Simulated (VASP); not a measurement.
# Zr3W (Fm-3m) in VASP: further runs

Runs on Zr3W. Level: PBE. Tasks: single point.

Program: VASP 6.6.1. These are calculated values, not measurements. Logs are shortened: lines on timing, memory, paths and dates and some standing lists are left out, and cuts for length are marked.

## Step 1: The cell of the first run

It takes space group Fm-3m (No. 225, cubic). The conventional cell has a = 6.897 Å, b = 6.897 Å, c = 6.897 Å, α = 90.00°, β = 90.00°, γ = 90.00°. Zr (site symmetry -43m) has 10 Zr at 2.99 to 3.45 Å and 4 W at 2.99 Å within 3.9 Å. Within 3.9 Å of Zr (site symmetry m-3m) lie 8 Zr at 2.99 Å and 6 W at 3.45 Å. Within 3.9 Å of W (site symmetry m-3m) lie 14 Zr at 2.99 to 3.45 Å.

The cell was generated, and may not be a known phase.

## Step 2: Single point, PBE, collinear spin

File INCAR:

```
ALGO     = Normal         # electronic algorithm
EDIFF    = 1E-6           # SCF threshold, eV
ENCUT    = 500            # plane-wave cutoff, eV
GGA      = PE             # functional
GGA_COMPAT= F            
ISIF     = 2              # what is computed and relaxed
ISMEAR   = 0              # smearing method
ISPIN    = 2              # spin polarisation
LASPH    = T              # aspherical terms in the spheres
LCHARG   = T              # write CHGCAR
LELF     = T              # ELF
LMAXMIX  = 4              # l up to which the mixer works
LORBIT   = 11             # projections on sites
LREAL    = F              # projectors in reciprocal space
LVHAR    = T            
LWAVE    = F              # write WAVECAR
MAGMOM   = 1 1 1 0        # initial moments
NBANDS   = 37             # bands
NELM     = 200            # most SCF steps
PREC     = Accurate       # precision mode
SIGMA    = 0.1            # smearing width, eV
```

File KPOINTS:

```
k-points
0
Gamma
  4 4 4
```

File POSCAR:

```
Zr3W
1.0
    0.0000000000      3.4484230160      3.4484230160
    3.4484230160      0.0000000000      3.4484230160
    3.4484230160      3.4484230160      0.0000000000
Zr W
3 1
Direct
    0.2500000000      0.2500000000      0.2500000000
    0.7500000000      0.7500000000      0.7500000000
    0.5000000000      0.5000000000      0.5000000000
    0.0000000000      0.0000000000      0.0000000000
```

Potentials or basis: VASP PAW PBE potentials, release 64 (Zr_sv, W_sv).

The run is started by

```
$ cat potpaw_PBE.64/Zr_sv/POTCAR potpaw_PBE.64/W_sv/POTCAR > POTCAR
$ mpirun -np 1 vasp_std > vasp.out
```

OUTCAR:

```text
EDIFF = 1E-6
   ENCUT = 500
   GGA = PE
   ISIF = 2
   ISMEAR = 0
   ISPIN = 2
   LASPH = T
   LORBIT = 11
   LREAL = F
   NELM = 200
   PREC = Accurate

 ion  position               nearest neighbor table
   1  0.250  0.250  0.250-   4 2.99   4 2.99   4 2.99   3 2.99   4 2.99   3 2.99   3 2.99   3 2.99
                             2 3.45   2 3.45   2 3.45   2 3.45   2 3.45   2 3.45
   2  0.750  0.750  0.750-   3 2.99   3 2.99   3 2.99   3 2.99   4 2.99   4 2.99   4 2.99   4 2.99
                             1 3.45   1 3.45   1 3.45   1 3.45   1 3.45   1 3.45
   3  0.500  0.500  0.500-   1 2.99   1 2.99   1 2.99   1 2.99   2 2.99   2 2.99   2 2.99   2 2.99
                             4 3.45   4 3.45   4 3.45   4 3.45   4 3.45   4 3.45
   4  0.000  0.000  0.000-   2 2.99   2 2.99   2 2.99   1 2.99   2 2.99   1 2.99   1 2.99   1 2.99
                             3 3.45   3 3.45   3 3.45   3 3.45   3 3.45   3 3.45

  LATTYP: Found a face centered cubic cell.
 ALAT       =     6.8968460320

  Lattice vectors:

 A1 = (   0.0000000000,   3.4484230160,   3.4484230160)
 A2 = (   3.4484230160,   0.0000000000,   3.4484230160)
 A3 = (   3.4484230160,   3.4484230160,   0.0000000000)

Analysis of symmetry for initial positions (statically):
=====================================================================
 Subroutine PRICEL returns:
 Original cell was already a primitive cell.

 Routine SETGRP: Setting up the symmetry group for a
 face centered cubic supercell.

 Subroutine GETGRP returns: Found 48 space group operations
 (whereof 48 operations were pure point group operations)
 out of a pool of 48 trial point group operations.

The static configuration has the point symmetry O_h .

Analysis of symmetry for dynamics (positions and initial velocities):
=====================================================================
 Subroutine PRICEL returns:
 Original cell was already a primitive cell.

 Routine SETGRP: Setting up the symmetry group for a
 face centered cubic supercell.

 Subroutine GETGRP returns: Found 48 space group operations
 (whereof 48 operations were pure point group operations)
 out of a pool of 48 trial point group operations.

The dynamic configuration has the point symmetry O_h .

Analysis of structural, dynamic, and magnetic symmetry:
=====================================================================
 Subroutine PRICEL returns:
 Original cell was already a primitive cell.

 Routine SETGRP: Setting up the symmetry group for a
 face centered cubic supercell.

 Subroutine GETGRP returns: Found 48 space group operations
 (whereof 48 operations were pure point group operations)
 out of a pool of 48 trial point group operations.

The overall configuration has the point symmetry O_h .

 Subroutine INISYM returns: Found 48 space group operations
 (whereof 48 operations are pure point group operations),
 and found     1 'primitive' translations

----------------------------------------------------------------------------------------

                                     Primitive cell

  volume of cell :      82.0147

  direct lattice vectors                    reciprocal lattice vectors
     0.000000000  3.448423016  3.448423016    -0.144993812  0.144993812  0.144993812
     3.448423016  0.000000000  3.448423016     0.144993812 -0.144993812  0.144993812
     3.448423016  3.448423016  0.000000000     0.144993812  0.144993812 -0.144993812

  length of vectors
     4.876806598  4.876806598  4.876806598     0.251136650  0.251136650  0.251136650

  position of ions in fractional coordinates (direct lattice)
     0.250000000  0.250000000  0.250000000
     0.750000000  0.750000000  0.750000000
     0.500000000  0.500000000  0.500000000
     0.000000000  0.000000000  0.000000000

  ion indices of the primitive-cell ions
   primitive index   ion index
                 1           1
                 2           2
                 3           3
                 4           4

----------------------------------------------------------------------------------------

 KPOINTS: k-points

Automatic generation of k-mesh.
 Grid dimensions read from file:
 generate k-points for:    4    4    4

 Generating k-lattice:

  Cartesian coordinates                     Fractional coordinates (reciprocal lattice)
    -0.036248453  0.036248453  0.036248453     0.250000000  0.000000000  0.000000000
     0.036248453 -0.036248453  0.036248453     0.000000000  0.250000000  0.000000000
     0.036248453  0.036248453 -0.036248453     0.000000000  0.000000000  0.250000000

  Length of vectors
     0.062784162  0.062784162  0.062784162

  Shift w.r.t. Gamma in fractional coordinates (k-lattice)
     0.000000000  0.000000000  0.000000000

 Subroutine IBZKPT returns following result:
 ===========================================

 Found      8 irreducible k-points:

 Following reciprocal coordinates:
            Coordinates               Weight
  0.000000  0.000000  0.000000      1.000000
  0.250000  0.000000  0.000000      8.000000
  0.500000  0.000000  0.000000      4.000000
  0.250000  0.250000  0.000000      6.000000
  0.500000  0.250000  0.000000     24.000000
 -0.250000  0.250000  0.000000     12.000000
  0.500000  0.500000  0.000000      3.000000
 -0.250000  0.500000  0.250000      6.000000
   k-points           NKPTS =      8   k-points in BZ     NKDIM =      8   number of bands    NBANDS=     37
   number of dos      NEDOS =    301   number of ions     NIONS =      4
   total plane-waves  NPLWV =  46656
   dimension x,y,z NGX =    36 NGY =   36 NGZ =   36
   dimension x,y,z NGXF=    72 NGYF=   72 NGZF=   72
   ions per type =               3   1
   NGX,Y,Z   is equivalent  to a cutoff of  12.27, 12.27, 12.27 a.u.
   NGXF,Y,Z  is equivalent  to a cutoff of  24.54, 24.54, 24.54 a.u.
 SYSTEM =  unknown system
   PREC   = accura    normal or accurate (medium, high low for compatibility)
   ISTART =      0    job   : 0-new  1-cont  2-samecut
   ICHARG =      2    charge: 1-file 2-atom 10-const
   ISPIN  =      2    spin polarized calculation?
   LNONCOLLINEAR =      F non collinear calculations
   LSORBIT =      F    spin-orbit coupling
   LASPH  =      T    aspherical Exc in radial PAW
   ENCUT  =  500.0 eV  36.75 Ry    6.06 a.u.   8.89  8.89  8.89*2*pi/ulx,y,z
   NELM   =    200;   NELMIN=  2; NELMDL= -5     # of ELM steps
   EDIFF  = 0.1E-05   stopping-criterion for ELM
   LREAL  =      F    real-space projection
   EDIFFG = 0.1E-04   stopping-criterion for IOM
   NSW    =      0    number of steps for IOM
   IBRION =     -1    ionic relax: 0-MD 1-quasi-New 2-CG
   NFREE  =      0    steps in history (QN), initial steepest desc. (CG)
   ISIF   =      2    stress and relaxation
   ISYM   =      2    0-nonsym 1-usesym 2-fastsym
   POTIM  = 0.5000    time-step for ionic-motion
   TEBEG  =    0.0;   TEEND  =   0.0 temperature during run
   PSTRESS=    0.0 pullay stress
   NELECT =      50.0000    total number of electrons
   NUPDOWN=      -1.0000    fix difference up-down
   EMIN   =  10.00;   EMAX   =-10.00  energy-range for DOS
   EFERMI =   0.00;   METHOD = LEGACY
   ISMEAR =     0;   SIGMA  =   0.10  broadening in eV -4-tet -1-fermi 0-gaus
   EFERMI_NEDOS =   21; number of points for ismear=-14 and -15
   IALGO  =     38    algorithm
   IMIX   =      4    mixing-type and parameters
     AMIX     =   0.40;   BMIX     =  1.00
     AMIX_MAG =   1.60;   BMIX_MAG =  1.00
  volume/ion in A,a.u.               =      20.50       138.37
  Fermi-wavevector in a.u.,A,eV,Ry     =   1.388143  2.623210 26.217635  1.926942
  Thomas-Fermi vector in A             =   2.512297
   LORBIT       =     11    0 simple, 1 ext, 2 COOP (PROOUT), +10 PAW based schemes
   GGA     = PE    functional components
   LHFCALC =     F    Hartree Fock is set to
   AEXX    =    0.0000 exact exchange contribution
   IVDW    =     0    specifies the selected vdW correction
   LEPSILON=     F    determine dielectric tensor
   LRPA    =     F    only Hartree local field effects (RPA)
 spin polarized calculation
 Gauss-broadening in eV      SIGMA  =   0.10
  energy-cutoff  :      500.00
  volume of cell :       82.01
 maximum number of plane-waves:      2120
   NGX = 17   NGY = 17   NGZ = 17

 number of electron      50.0000002 magnetization      -0.0068374

 number of electron      50.0000002 magnetization       0.0006806

 Free energy of the ion-electron system (eV)
  ---------------------------------------------------
  ext. energy  EPLUGINS =         0.00000000
  ---------------------------------------------------
  free energy    TOTEN  =       -37.87271865 eV

  energy without entropy =      -37.84356740  energy(sigma->0) =      -37.85814303

 E-fermi :   9.4782     XC(G=0): -11.7984

 val. band max:        9.4451114538   @ k =  -0.2500   0.5000   0.2500
 cond. band min:       9.4835355528   @ k =   0.5000   0.2500   0.0000
 fundamental gap:      0.0384240990
 Fermi energy:         9.4782147127

 spin component 1

 k-point     1 :       0.0000    0.0000    0.0000
  band No.  band energies     occupation
      1     -63.8345      1.00000
      2     -38.8683      1.00000
      3     -38.4881      1.00000
      4     -38.4776      1.00000
      5     -28.0200      1.00000
      6     -28.0200      1.00000
[... 29 lines left out ...]
     36      15.4890      0.00000
     37      15.4891      0.00000

 k-point     2 :       0.2500    0.0000    0.0000
  band No.  band energies     occupation
      1     -63.8345      1.00000
      2     -38.8450      1.00000
      3     -38.4988      1.00000
      4     -38.4920      1.00000
      5     -28.0205      1.00000
      6     -28.0205      1.00000
[... 29 lines left out ...]
     36      14.5345      0.00000
     37      14.5345      0.00000
[... 198 lines left out ...]
     36      13.7516      0.00000
     37      14.4541      0.00000

 k-point     8 :      -0.2500    0.5000    0.2500
  band No.  band energies     occupation
      1     -63.8345      1.00000
      2     -38.7999      1.00000
      3     -38.5195      1.00000
      4     -38.5195      1.00000
      5     -28.0223      1.00000
      6     -28.0186      1.00000
[... 29 lines left out ...]
     36      14.5418      0.00000
     37      14.5420      0.00000
 Fermi energy:         9.4782147127

 spin component 2

 k-point     1 :       0.0000    0.0000    0.0000
  band No.  band energies     occupation
      1     -63.8348      1.00000
      2     -38.8679      1.00000
      3     -38.4879      1.00000
      4     -38.4773      1.00000
      5     -28.0204      1.00000
      6     -28.0204      1.00000
[... 29 lines left out ...]
     36      15.4892      0.00000
     37      15.4900      0.00000

 k-point     2 :       0.2500    0.0000    0.0000
  band No.  band energies     occupation
      1     -63.8348      1.00000
      2     -38.8446      1.00000
      3     -38.4986      1.00000
      4     -38.4917      1.00000
      5     -28.0209      1.00000
      6     -28.0209      1.00000
[... 29 lines left out ...]
     36      14.5348      0.00000
     37      14.5348      0.00000
[... 198 lines left out ...]
     36      13.7518      0.00000
     37      14.4541      0.00000

 k-point     8 :      -0.2500    0.5000    0.2500
  band No.  band energies     occupation
      1     -63.8349      1.00000
      2     -38.7994      1.00000
      3     -38.5193      1.00000
      4     -38.5193      1.00000
      5     -28.0227      1.00000
      6     -28.0191      1.00000
[... 29 lines left out ...]
     36      14.5420      0.00000
     37      14.5420      0.00000

------------------------ aborting loop because EDIFF is reached ----------------------------------------

  FORCE on cell =-STRESS in cart. coord.  units (eV):
  Direction    XX          YY          ZZ          XY          YZ          ZX
  --------------------------------------------------------------------------------------
  -------------------------------------------------------------------------------------
  Total       -0.5563927     -0.5563927     -0.5563927     -0.0000000      0.0000000     -0.0000000
  in kB      -10.8692703    -10.8692703    -10.8692703     -0.0000000      0.0000000     -0.0000000
  external PRESSURE =     -10.8692703 kB  Pullay stress =       0.0000000 kB

 VOLUME and BASIS-vectors are now :
 -----------------------------------------------------------------------------
  energy-cutoff  :      500.00
  volume of cell :       82.01
      direct lattice vectors                 reciprocal lattice vectors
     0.000000000  3.448423016  3.448423016    -0.144993812  0.144993812  0.144993812
     3.448423016  0.000000000  3.448423016     0.144993812 -0.144993812  0.144993812
     3.448423016  3.448423016  0.000000000     0.144993812  0.144993812 -0.144993812

 POSITION                                       TOTAL-FORCE (eV/Angst)
 -----------------------------------------------------------------------------------
      1.72421      1.72421      1.72421         0.000000      0.000000      0.000000
      5.17263      5.17263      5.17263        -0.000000     -0.000000     -0.000000
      3.44842      3.44842      3.44842        -0.000000     -0.000000     -0.000000
      0.00000      0.00000      0.00000        -0.000000     -0.000000     -0.000000
 -----------------------------------------------------------------------------------
    total drift:                                0.000000      0.000000      0.000000

  FREE ENERGIE OF THE ION-ELECTRON SYSTEM (eV)
  ---------------------------------------------------
  free  energy   TOTEN  =       -37.8727186524 eV

  energy  without entropy=      -37.8435673978  energy(sigma->0) =      -37.85814303

 total charge

# of ion       s       p       d       tot
------------------------------------------
    1        2.228   5.960   1.756   9.945
    2        2.228   5.960   1.756   9.945
    3        2.234   5.946   1.785   9.965
    4        2.398   6.174   3.324  11.895
--------------------------------------------------
tot          9.089  24.040   8.621  41.751

 magnetization (x)

# of ion       s       p       d       tot
------------------------------------------
    1        0.000   0.000   0.000   0.000
    2        0.000   0.000   0.000   0.000
    3        0.000   0.000   0.000   0.001
    4       -0.000  -0.000  -0.000  -0.001
--------------------------------------------------
tot          0.000  -0.000   0.000   0.000
```

It took 54 s on 1 thread of Intel Xeon 8259CL, shared host; peak memory 0.25 GiB.

Results:

* Free energy: -37.8727 eV
* Pressure: -1.1 GPa
* Band gap on the k mesh: zero (filled and empty bands overlap)
* Net moment: 0.00 μB per cell
* Valence electrons inside the program's atomic spheres: Zr 9.95, 9.96 (each value once); W 11.89

Levels at points of the mesh, in eV from the Fermi level:
Spin up:
```tsv
k point	band 21	band 22	band 23	band 24	band 25	band 26	band 27	band 28	band 29	band 30
(0.00, 0.00, 0.00)	-0.95	-0.95	-0.75	-0.75	-0.75	0.89	0.89	0.89	3.19	3.19
(0.50, 0.00, 0.00)	-1.27	-1.23	-1.23	-0.93	-0.93	-0.59	-0.41	-0.41	3.30	3.30
(0.50, 0.50, 0.00)	-1.20	-1.20	-1.02	-0.29	1.02	1.02	1.45	1.45	2.04	2.04
```
Spin down:
| k point | band 21 | band 22 | band 23 | band 24 | band 25 | band 26 | band 27 | band 28 | band 29 | band 30 |
| --- | --- | --- | --- | --- | --- | --- | --- | --- | --- | --- |
| (0.00, 0.00, 0.00) | -0.95 | -0.95 | -0.75 | -0.75 | -0.75 | 0.89 | 0.89 | 0.89 | 3.19 | 3.19 |
| (0.50, 0.00, 0.00) | -1.27 | -1.23 | -1.23 | -0.93 | -0.93 | -0.59 | -0.41 | -0.41 | 3.30 | 3.30 |
| (0.50, 0.50, 0.00) | -1.20 | -1.20 | -1.02 | -0.29 | 1.02 | 1.02 | 1.45 | 1.45 | 2.05 | 2.05 |

Caveat: the k points lie up to 0.39 Å⁻¹ apart, too coarse for converged energies and pressures of a metal; spin-orbit coupling is left out, which moves the levels of the heavy elements.

(Part 1 of 2 ends here.)

The gap in the log of VASP goes by the Fermi energy; the results here count the filled bands.